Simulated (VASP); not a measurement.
# Mg5Cd11O16 (P1) in VASP: further runs

Mg5Cd11O16 is run at these levels: PBEsol, HSE06; tasks: relaxation of volume and atoms at fixed shape, single point.

All numbers are computed with VASP 6.6.1; they aren't measurements. Logs are shortened: lines on timing, memory, paths and dates and some standing lists are left out, and cuts for length are marked.

## 1. The cell of the first run

The typed cell holds 64 atoms: a = 9.086 Å, b = 9.086 Å, c = 9.086 Å, α = 90.00°, β = 90.00°, γ = 90.00°.

## 2. Relaxation of volume and atoms at fixed shape, PBEsol

INCAR reads:

```
PREC     = Accurate       # precision mode
ENCUT    = 600            # plane-wave cutoff, eV
EDIFF    = 1E-6           # SCF threshold, eV
ISMEAR   = -1             # smearing method
SIGMA    = 0.05           # smearing width, eV
LREAL    = Auto         
LASPH    = True           # aspherical terms in the spheres
NELM     = 60             # most SCF steps
ALGO     = Normal         # electronic algorithm
ISIF     = 8              # what is computed and relaxed
LWAVE    = False          # write WAVECAR
LCHARG   = False          # write CHGCAR
GGA      = PS             # functional
IBRION   = 2              # ionic algorithm
NSW      = 100            # ionic steps
EDIFFG   = -0.03          # ionic threshold
LUSENCCL = False
```

KPOINTS reads:

```
Automatic mesh
0
Gamma
  1 1 1
  0.5 0.5 0.5
```

POSCAR reads:

```
Mg5Cd11O16
1.0
    9.0859220000      0.0000000000      0.0000000000
    0.0000000000      9.0859220000      0.0000000000
    0.0000000000      0.0000000000      9.0859220000
O Cd Mg
32 22 10
Direct
    0.2497830000      0.0010090000      0.9987080000
    0.2481130000      0.9966350000      0.5013680000
    0.2506180000      0.4998690000      0.0004690000
    0.2511470000      0.5015620000      0.5010730000
    0.7486320000      0.9995110000      0.0038560000
    0.7471990000      0.9993040000      0.5041370000
    0.7507320000      0.4988520000      0.0022790000
    0.7549770000      0.4981230000      0.5016790000
    0.0002620000      0.2477860000      0.9979980000
    0.0009950000      0.2508210000      0.5026470000
    0.0006120000      0.7496310000      0.9971750000
    0.9989990000      0.7474010000      0.5006850000
    0.5057540000      0.2474260000      0.9974790000
    0.4997150000      0.2513080000      0.4949730000
    0.5022650000      0.7492680000      0.0024790000
    0.5024010000      0.7473430000      0.5036400000
    0.9976640000      0.9966800000      0.2475570000
    0.0000170000      0.0014750000      0.7514190000
    0.9977650000      0.5003970000      0.2466140000
    0.9971310000      0.4998760000      0.7498730000
    0.4947800000      0.0026690000      0.2497020000
    0.4978520000      0.9968270000      0.7463880000
    0.5001040000      0.4971170000      0.2511160000
    0.4996600000      0.4988950000      0.7485710000
    0.2490680000      0.2483240000      0.2466050000
    0.2490540000      0.2499370000      0.7524360000
    0.2519850000      0.7451960000      0.2444550000
    0.2535180000      0.7495950000      0.7499600000
    0.7510440000      0.2464700000      0.2459360000
    0.7502440000      0.2510610000      0.7505010000
    0.7487710000      0.7521560000      0.2519490000
    0.7527860000      0.7516140000      0.7486870000
    0.0021630000      0.0033790000      0.0035360000
    0.0030560000      0.9926690000      0.5002480000
    0.9975420000      0.5023460000      0.9986030000
    0.0012690000      0.4991040000      0.4972860000
    0.5015300000      0.0013250000      0.9980440000
    0.4993130000      0.0037810000      0.4986000000
    0.2476100000      0.2501960000      0.5012740000
    0.2477960000      0.7479290000      0.0013890000
    0.2496550000      0.7515870000      0.4984300000
    0.7507210000      0.2479670000      0.9957440000
    0.7455350000      0.2486970000      0.5008620000
    0.7526600000      0.7513210000      0.9974430000
    0.2505670000      0.0008430000      0.2517640000
    0.2486740000      0.0063780000      0.7492250000
    0.2494820000      0.4971620000      0.2481800000
    0.7495070000      0.0009990000      0.2514830000
    0.7459460000      0.0004660000      0.7482370000
    0.7499300000      0.5023010000      0.2492510000
    0.7515340000      0.4991980000      0.7524150000
    0.9994320000      0.2489640000      0.2445020000
    0.9969050000      0.7519580000      0.2506400000
    0.4997280000      0.2495260000      0.7481210000
    0.4947730000      0.5001570000      0.0006930000
    0.4984870000      0.4978910000      0.5011300000
    0.2544120000      0.2496230000      0.9987740000
    0.7510860000      0.7509140000      0.5012070000
    0.2474800000      0.5005320000      0.7480000000
    0.9968410000      0.2563120000      0.7516540000
    0.9989780000      0.7502670000      0.7516300000
    0.4997730000      0.2539960000      0.2542790000
    0.4999080000      0.7480250000      0.2461050000
    0.4982400000      0.7483100000      0.7543140000
```

Potentials or basis: VASP PAW PBE potentials, release 64 (O, Cd, Mg).

Command:

```
cat potpaw_PBE.64/O/POTCAR potpaw_PBE.64/Cd/POTCAR potpaw_PBE.64/Mg/POTCAR > POTCAR
mpirun -np 1 vasp_std > vasp.out
```

OUTCAR:

```text
PREC = Accurate
   ENCUT = 600
   EDIFF = 1E-6
   ISMEAR = -1
   LREAL = Auto
   LASPH = True
   NELM = 60
   ISIF = 8
   GGA = PS
   IBRION = 2
   NSW = 100
   EDIFFG = -0.03

 ion  position               nearest neighbor table
   1  0.250  0.001  0.999-  33 2.25  57 2.26  46 2.27  37 2.29  45 2.30  40 2.30
   2  0.248  0.997  0.501-  41 2.23  34 2.23  46 2.25  45 2.27  38 2.28  39 2.30
   3  0.251  0.500  0.000-  55 2.22  47 2.25  40 2.25  57 2.27  59 2.29  35 2.30
   4  0.251  0.502  0.501-  59 2.24  56 2.25  36 2.27  41 2.27  39 2.28  47 2.30
   5  0.749  1.000  0.004-  37 2.25  48 2.25  44 2.26  42 2.26  33 2.30  49 2.32
   6  0.747  0.999  0.504-  49 2.22  38 2.25  58 2.26  43 2.27  48 2.30  34 2.33
[... 76 lines left out ...]
  58  0.751  0.751  0.501-  32 2.25  12 2.25   6 2.26  16 2.26  31 2.26   8 2.30  34 3.17  53 3.19
                            49 3.19  61 3.20  48 3.21  50 3.22  36 3.23  51 3.23  38 3.24  56 3.25
  59  0.247  0.501  0.748-   4 2.24  28 2.26  20 2.27  26 2.28  24 2.29   3 2.29  60 3.18  36 3.19
                            39 3.19  56 3.20  61 3.20  64 3.20  55 3.21  35 3.22  41 3.22  40 3.22
  60  0.997  0.256  0.752-  20 2.21   9 2.24  30 2.24  10 2.26  26 2.29  18 2.32  51 3.14  42 3.15
                            35 3.17  59 3.18  36 3.20  39 3.22  46 3.22  43 3.23  33 3.24  57 3.24
  61  0.999  0.750  0.752-  11 2.23  32 2.24  20 2.28  12 2.28  18 2.28  28 2.31  44 3.16  34 3.17
                            35 3.18  59 3.20  58 3.20  51 3.20  40 3.20  49 3.23  41 3.24  33 3.24
  62  0.500  0.254  0.254-  14 2.19  23 2.21  25 2.28  21 2.28  29 2.29  13 2.33  56 3.15  43 3.16
                            47 3.17  38 3.18  50 3.20  39 3.21  55 3.21  57 3.22  45 3.23  48 3.23
  63  0.500  0.748  0.246-  15 2.21  27 2.25  31 2.26  23 2.28  21 2.31  16 2.34  55 3.17  50 3.19
                            40 3.19  47 3.22  37 3.22  44 3.22  45 3.23  41 3.23  48 3.23  56 3.25
  64  0.498  0.748  0.754-  28 2.22  15 2.26  22 2.26  24 2.27  16 2.28  32 2.31  55 3.18  37 3.19
                            40 3.20  44 3.20  59 3.20  49 3.21  51 3.23  56 3.24  41 3.24  58 3.25

  LATTYP: Found a simple cubic cell.
 ALAT       =     9.0859220000

  Lattice vectors:

 A1 = (   9.0859220000,   0.0000000000,   0.0000000000)
 A2 = (   0.0000000000,   9.0859220000,   0.0000000000)
 A3 = (   0.0000000000,   0.0000000000,   9.0859220000)

Analysis of symmetry for initial positions (statically):
=====================================================================
 Subroutine PRICEL returns:
 Original cell was already a primitive cell.

 Routine SETGRP: Setting up the symmetry group for a
 simple cubic supercell.

 Subroutine GETGRP returns: Found  1 space group operations
 (whereof  1 operations were pure point group operations)
 out of a pool of 48 trial point group operations.

The static configuration has the point symmetry C_1 .

Analysis of symmetry for dynamics (positions and initial velocities):
=====================================================================
 Subroutine PRICEL returns:
 Original cell was already a primitive cell.

 Routine SETGRP: Setting up the symmetry group for a
 simple cubic supercell.

 Subroutine GETGRP returns: Found  1 space group operations
 (whereof  1 operations were pure point group operations)
 out of a pool of 48 trial point group operations.

The dynamic configuration has the point symmetry C_1 .

 Subroutine INISYM returns: Found  1 space group operations
 (whereof  1 operations are pure point group operations),
 and found     1 'primitive' translations

----------------------------------------------------------------------------------------

                                     Primitive cell

  volume of cell :     750.0790

  direct lattice vectors                    reciprocal lattice vectors
     9.085922000  0.000000000  0.000000000     0.110060377  0.000000000  0.000000000
     0.000000000  9.085922000  0.000000000     0.000000000  0.110060377  0.000000000
[... 174 lines left out ...]
[... 29 lines left out ...]
   IMIX   =      4    mixing-type and parameters
     AMIX     =   0.40;   BMIX     =  1.00
     AMIX_MAG =   1.60;   BMIX_MAG =  1.00
  volume/ion in A,a.u.               =      11.72        79.09
  Fermi-wavevector in a.u.,A,eV,Ry     =   1.406830  2.658522 26.928234  1.979169
  Thomas-Fermi vector in A             =   2.529150
   LORBIT       =      0    0 simple, 1 ext, 2 COOP (PROOUT), +10 PAW based schemes
   GGA     = PS    functional components
   LHFCALC =     F    Hartree Fock is set to
   AEXX    =    0.0000 exact exchange contribution
   IVDW    =     0    specifies the selected vdW correction
   LEPSILON=     F    determine dielectric tensor
   LRPA    =     F    only Hartree local field effects (RPA)
 conjugate gradient relaxation of ions
 non-spin polarized calculation
  energy-cutoff  :      600.00
  volume of cell :      750.08
 maximum number of plane-waves:     25064
 NGX is ok and might be reduce to    72

--------------------------------------- Ionic step        1  -------------------------------------------

 number of electron     475.9999995 magnetization

 Free energy of the ion-electron system (eV)
  ---------------------------------------------------
  ext. energy  EPLUGINS =         0.00000000
  ---------------------------------------------------
  free energy    TOTEN  =      -303.58511846 eV

  energy without entropy =     -303.58511846  energy(sigma->0) =     -303.58511846

------------------------ aborting loop because EDIFF is reached ----------------------------------------

  FORCE on cell =-STRESS in cart. coord.  units (eV):
  Direction    XX          YY          ZZ          XY          YZ          ZX
  --------------------------------------------------------------------------------------
  -------------------------------------------------------------------------------------
  Total       30.2235044     30.1860381     29.0821113      0.5159378     -0.3675103      0.3316891
  in kB       64.5577504     64.4777220     62.1197218      1.1020490     -0.7850061      0.7084917
  external PRESSURE =      63.7183981 kB  Pullay stress =       0.0000000 kB
[... 275 lines left out ...]
  FREE ENERGIE OF THE ION-ELECTRON SYSTEM (eV)
  ---------------------------------------------------
  free  energy   TOTEN  =      -305.7947692944 eV

  energy  without entropy=     -305.7947692944  energy(sigma->0) =     -305.79476929

[... ionic steps 4 to 37 ...]

--------------------------------------- Ionic step       38  -------------------------------------------

 number of electron     476.0000016 magnetization

------------------------ aborting loop because EDIFF is reached ----------------------------------------
[... 191 lines left out ...]
--------------------------------------- Ionic step       40  -------------------------------------------

 number of electron     476.0000023 magnetization

 Free energy of the ion-electron system (eV)
  ---------------------------------------------------
  ext. energy  EPLUGINS =         0.00000000
  ---------------------------------------------------
  free energy    TOTEN  =      -307.20285628 eV

  energy without entropy =     -307.20285628  energy(sigma->0) =     -307.20285628

 E-fermi :   3.1509     XC(G=0): -11.7052

 val. band max:        1.8545353783   @ k =   0.5000   0.5000   0.5000
 cond. band min:       4.8690576010   @ k =   0.5000   0.5000   0.5000
 fundamental gap:      3.0145222227
 Fermi energy:         3.1509171657

 k-point     1 :       0.5000    0.5000    0.5000
  band No.  band energies     occupation
      1     -14.9102      2.00000
      2     -14.8837      2.00000
      3     -14.7842      2.00000
      4     -14.7191      2.00000
      5     -14.7081      2.00000
      6     -14.6775      2.00000
[... 242 lines left out ...]
    249       7.5164      0.00000
    250       7.5867      0.00000
 [bands above 250 left out]

------------------------ aborting loop because EDIFF is reached ----------------------------------------

  FORCE on cell =-STRESS in cart. coord.  units (eV):
  Direction    XX          YY          ZZ          XY          YZ          ZX
  --------------------------------------------------------------------------------------
  -------------------------------------------------------------------------------------
  Total       -1.0215743      1.5203852     -0.6192829     -1.0835736      0.3371798     -1.4256479
  in kB       -2.1266964      3.1651125     -1.2892129     -2.2557654      0.7019352     -2.9678900
  external PRESSURE =      -0.0835989 kB  Pullay stress =       0.0000000 kB
[... 79 lines left out ...]
  FREE ENERGIE OF THE ION-ELECTRON SYSTEM (eV)
  ---------------------------------------------------
  free  energy   TOTEN  =      -307.2028562799 eV

  energy  without entropy=     -307.2028562798  energy(sigma->0) =     -307.20285628

 reached required accuracy - stopping structural energy minimisation
```

Run time: 36 min. Hardware: 1 × NVIDIA H100 80GB with 1 thread of Intel Xeon Platinum 8481C at 2.70GHz (Sapphire Rapids), shared host; peak memory 1.8 GiB.

What came out:

```
Free energy                           : -307.2029 eV
Relaxed volume                        : 12.03 Å³/atom
Relaxed cell                          : a = 9.164 Å, b = 9.164 Å, c = 9.164 Å, α = 90.00°, β = 90.00°, γ = 90.00°
Space group after relaxing (to 0.1 Å) : P1 (No. 1)
Energy gained by relaxing             : 56.5 meV/atom
Ionic steps                           : 40
Pressure after relaxing               : 0.0 GPa
Largest force after relaxing          : 0.030 eV/Å
Band gap on the k mesh                : 3.01 eV
```

Forces on the atoms (eV/Å):
```
O   -0.001  0.005  0.006
O   -0.005  0.003  0.001
O    0.000 -0.003 -0.003
O    0.007  0.006 -0.002
O   -0.005  0.009 -0.001
O   -0.005  0.000 -0.003
O    0.001  0.007  0.004
O   -0.003  0.002  0.003
O   -0.001 -0.001  0.011
O   -0.001 -0.004 -0.005
O    0.000  0.000 -0.008
O    0.008  0.004  0.005
O   -0.001  0.010 -0.010
O   -0.009  0.013  0.006
O   -0.002 -0.005 -0.028
O   -0.005  0.006  0.008
O    0.000 -0.002  0.003
O    0.000  0.006  0.006
O    0.006 -0.009 -0.004
O    0.000  0.001  0.003
O   -0.004 -0.014  0.001
O    0.002  0.016 -0.010
O    0.000  0.016 -0.008
O   -0.008 -0.018 -0.003
O   -0.005 -0.005  0.001
O    0.005  0.002  0.001
O    0.003 -0.005  0.003
O    0.012  0.006 -0.002
O    0.013  0.003 -0.003
O   -0.011 -0.002  0.001
O    0.000  0.000 -0.002
O    0.012  0.004  0.003
Cd   0.001 -0.003  0.003
Cd   0.008  0.002 -0.008
Cd  -0.010  0.003 -0.011
Cd  -0.002 -0.006  0.018
Cd   0.001 -0.002  0.002
Cd  -0.005 -0.007 -0.001
Cd  -0.002 -0.002 -0.006
Cd  -0.006  0.003  0.001
Cd  -0.002 -0.007  0.004
Cd   0.004 -0.001  0.007
Cd   0.001  0.002 -0.006
Cd   0.003 -0.006  0.004
Cd   0.004 -0.001  0.001
Cd   0.011 -0.006 -0.003
Cd  -0.001 -0.005  0.007
Cd  -0.004  0.002 -0.003
Cd  -0.004  0.002  0.005
Cd  -0.005 -0.007 -0.001
Cd   0.011 -0.004 -0.004
Cd  -0.005 -0.002  0.001
Cd   0.003  0.004 -0.004
Cd   0.005 -0.009 -0.005
Mg   0.009 -0.005 -0.002
Mg   0.006 -0.006  0.015
Mg   0.002  0.002 -0.001
Mg  -0.007 -0.008  0.003
Mg  -0.005 -0.001 -0.002
Mg   0.002 -0.016  0.002
Mg  -0.013  0.027 -0.004
Mg  -0.008  0.003 -0.004
Mg   0.008 -0.005  0.012
Mg  -0.010  0.008  0.009
```

Step by step:
| step | energy change (eV) | largest force (eV/Å) | pressure (GPa) | volume (Å³) |
| --- | --- | --- | --- | --- |
| 1 | 0.0000 | 2.5478 | 6.37 | 750.08 |
| 2 | -2.1749 | 0.8439 | -5.01 | 801.82 |
| 3 | -2.2097 | 1.0132 | -3.89 | 795.47 |
| 4 | -3.2002 | 0.4779 | -1.13 | 776.31 |
| 5 | -3.3676 | 0.4139 | 0.81 | 764.96 |
| 6 | -3.5206 | 0.2249 | 0.11 | 768.29 |
| 7 | -3.5439 | 0.2049 | -0.24 | 770.15 |
| 8 | -3.5720 | 0.1179 | 0.16 | 768.13 |
| 9 | -3.5781 | 0.0924 | 0.50 | 766.49 |
| 10 | -3.5901 | 0.0909 | -0.24 | 770.35 |
| 11 | -3.5903 | 0.0857 | -0.15 | 769.89 |
| 12 | -3.5963 | 0.0584 | -0.03 | 769.20 |
| 13 | -3.5974 | 0.0644 | 0.06 | 768.68 |
| 14 | -3.6004 | 0.0469 | -0.01 | 769.02 |
| 15 | -3.6011 | 0.0485 | -0.05 | 769.25 |
| 16 | -3.6029 | 0.0419 | 0.06 | 768.66 |
| 17 | -3.6031 | 0.0369 | 0.15 | 768.22 |
| 18 | -3.6040 | 0.0356 | 0.07 | 768.67 |
| 19 | -3.6043 | 0.0361 | 0.00 | 769.02 |
| 20 | -3.6041 | 0.0432 | -0.13 | 769.72 |
| 21 | -3.6044 | 0.0369 | -0.04 | 769.22 |
| 22 | -3.6053 | 0.0370 | -0.03 | 769.18 |
| 23 | -3.6061 | 0.0370 | -0.02 | 769.10 |
| 24 | -3.6061 | 0.0377 | -0.02 | 769.08 |
| 25 | -3.6067 | 0.0381 | 0.02 | 768.90 |
| 26 | -3.6073 | 0.0413 | 0.11 | 768.50 |
| 27 | -3.6077 | 0.0414 | 0.07 | 768.70 |
| 28 | -3.6085 | 0.0432 | -0.04 | 769.30 |
| 29 | -3.6081 | 0.0464 | -0.26 | 770.49 |
| 30 | -3.6087 | 0.0432 | -0.12 | 769.73 |
| 31 | -3.6091 | 0.0431 | -0.11 | 769.68 |
| 32 | -3.6103 | 0.0391 | -0.07 | 769.55 |
| 33 | -3.6111 | 0.0628 | 0.00 | 769.29 |
| 34 | -3.6123 | 0.0604 | 0.03 | 769.17 |
| 35 | -3.6132 | 0.0593 | 0.10 | 768.90 |
| 36 | -3.6147 | 0.0462 | -0.06 | 769.81 |
| 37 | -3.6149 | 0.0449 | -0.12 | 770.15 |
| 38 | -3.6164 | 0.0326 | 0.00 | 769.53 |
| 39 | -3.6167 | 0.0306 | 0.09 | 769.09 |
| 40 | -3.6177 | 0.0300 | -0.01 | 769.62 |

Final structure:
```cif
data_structure
_symmetry_space_group_name_H-M 'P 1'
_symmetry_Int_Tables_number 1
_cell_length_a 9.1641
_cell_length_b 9.1641
_cell_length_c 9.1641
_cell_angle_alpha 90.000
_cell_angle_beta 90.000
_cell_angle_gamma 90.000
_cell_volume 769.62
loop_
_atom_site_label
_atom_site_type_symbol
_atom_site_fract_x
_atom_site_fract_y
_atom_site_fract_z
_atom_site_occupancy
O1 O 0.25184 0.02002 0.99798 1
O2 O 0.25061 0.00173 0.49991 1
O3 O 0.26423 0.48864 0.98677 1
O4 O 0.26547 0.49980 0.51404 1
O5 O 0.74908 0.00050 0.00004 1
O6 O 0.74767 0.98446 0.50031 1
O7 O 0.73132 0.49852 0.99868 1
O8 O 0.73375 0.51051 0.50131 1
O9 O 0.01482 0.25324 0.98574 1
O10 O 0.00050 0.25149 0.51691 1
O11 O 0.99829 0.74768 0.98577 1
O12 O 0.98310 0.74649 0.51354 1
O13 O 0.48879 0.26585 0.01000 1
O14 O 0.50060 0.26640 0.48648 1
O15 O 0.49929 0.73288 0.00202 1
O16 O 0.50985 0.73448 0.50158 1
O17 O 0.99967 0.00255 0.24978 1
O18 O 0.00297 0.97986 0.75003 1
O19 O 0.00017 0.49747 0.25019 1
O20 O 0.01565 0.50389 0.74996 1
O21 O 0.49850 0.97901 0.24931 1
O22 O 0.49832 0.98289 0.75003 1
O23 O 0.49740 0.50408 0.25153 1
O24 O 0.48774 0.51015 0.75004 1
O25 O 0.26509 0.25281 0.23521 1
O26 O 0.23936 0.26382 0.76123 1
O27 O 0.25896 0.74934 0.24977 1
O28 O 0.25025 0.73547 0.74956 1
O29 O 0.73086 0.24920 0.24955 1
O30 O 0.77054 0.25001 0.75028 1
O31 O 0.73777 0.74843 0.26501 1
O32 O 0.74238 0.74677 0.73739 1
Cd1 Cd 0.00187 0.00208 0.99582 1
Cd2 Cd 0.99767 0.99819 0.50380 1
Cd3 Cd 0.00417 0.50008 0.99700 1
Cd4 Cd 0.99968 0.50139 0.50308 1
Cd5 Cd 0.49851 0.99980 0.00152 1
Cd6 Cd 0.50076 0.99651 0.49769 1
Cd7 Cd 0.25191 0.25366 0.50078 1
Cd8 Cd 0.25261 0.74848 0.99697 1
Cd9 Cd 0.25228 0.74780 0.50190 1
Cd10 Cd 0.74832 0.25147 0.99942 1
Cd11 Cd 0.74849 0.25093 0.50025 1
Cd12 Cd 0.74605 0.74819 0.99764 1
Cd13 Cd 0.25326 0.00269 0.24753 1
Cd14 Cd 0.24900 0.00074 0.75085 1
Cd15 Cd 0.25277 0.50061 0.24784 1
Cd16 Cd 0.74526 0.99827 0.25146 1
Cd17 Cd 0.75243 0.99622 0.74869 1
Cd18 Cd 0.74513 0.50109 0.25111 1
Cd19 Cd 0.74791 0.50122 0.74905 1
Cd20 Cd 0.00259 0.24951 0.24721 1
Cd21 Cd 0.99557 0.75081 0.25300 1
Cd22 Cd 0.49660 0.25509 0.75113 1
Mg1 Mg 0.49456 0.50188 0.99623 1
Mg2 Mg 0.49904 0.50476 0.50101 1
Mg3 Mg 0.25423 0.25678 0.99639 1
Mg4 Mg 0.74324 0.74566 0.50338 1
Mg5 Mg 0.25454 0.50152 0.75172 1
Mg6 Mg 0.00752 0.26532 0.75267 1
Mg7 Mg 0.00368 0.74485 0.74719 1
Mg8 Mg 0.49706 0.26960 0.24655 1
Mg9 Mg 0.50185 0.74314 0.25234 1
Mg10 Mg 0.50078 0.74146 0.74430 1
```

Caveat: the k points lie up to 0.69 Å⁻¹ apart in the final cell; the PAW data sets were made with another functional, which shifts forces and pressure a little; a shifted mesh leaves out Γ, where band edges can lie. A k mesh can miss the band edges.

(Continued in part 2 of 2.)
